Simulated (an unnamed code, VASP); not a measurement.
## Ag in VASP and in the unnamed code

```
Ag
1.0
    -1.65565    1.65565    1.65565
     1.65565   -1.65565    1.65565
     3.31131    3.31131    0.00000
Ag
2
Direct
  0.98868 0.98868 0.00000
  0.51132 0.51132 0.50000
```

Change from the starting cell: mode 5 (96.8 1/cm) frozen in, largest displacement +0.037 Å.

Alike in both runs: task single point; functional r2SCAN; k mesh 18 × 18 × 10; occupations gaussian, width 0.15 eV; no spin polarisation.

|  | VASP | unnamed code |
| --- | --- | --- |
| version | VASP 6.6.1 | unnamed code |
| potentials or method | VASP PAW PBE potentials, release 64 (Ag) | scalar-relativistic, plane waves, PAW |
| plane-wave cutoff (eV) | 520 | 500 |
| valence electrons in the cell | 22 | 38 |

The unnamed code gave:

- gap on the k mesh at the Fermi level (eV): none
- pressure (GPa): -3.6
- traceless stress, the component that is largest in VASP (GPa): -0.10
- rms of the force components (eV/Å): 0.080

Question: Estimate VASP's values.

Answer: gap on the k mesh at the Fermi level (eV): none; pressure (GPa): -3.5; traceless stress, the component that is largest in VASP (GPa): -0.10; rms of the force components (eV/Å): 0.082.

VASP's potentials were made for PBE, not for r2SCAN. Atom by atom the forces differ by 0.001 eV/Å (rms over components). A gap of «none» marks a metal or a gap that the smearing closes. VASP's potentials hold 22 valence electrons a cell and the unnamed code's 38, so a difference there can come from the potentials and not from the codes.

Run times:

- unnamed code: 17 s of wall time on 2 threads of an Arm Neoverse V2, started by `dft run input.yaml --threads 2 --pin off --max-ram 5120MiB --backend cpu --events-out ev --progress --plain --runs-dir out`.

Each time is that of a single run on a host shared with other jobs, which can slow it. A time includes anything else that the run computed. The unnamed code was a development build. These times show the scale of the cost.
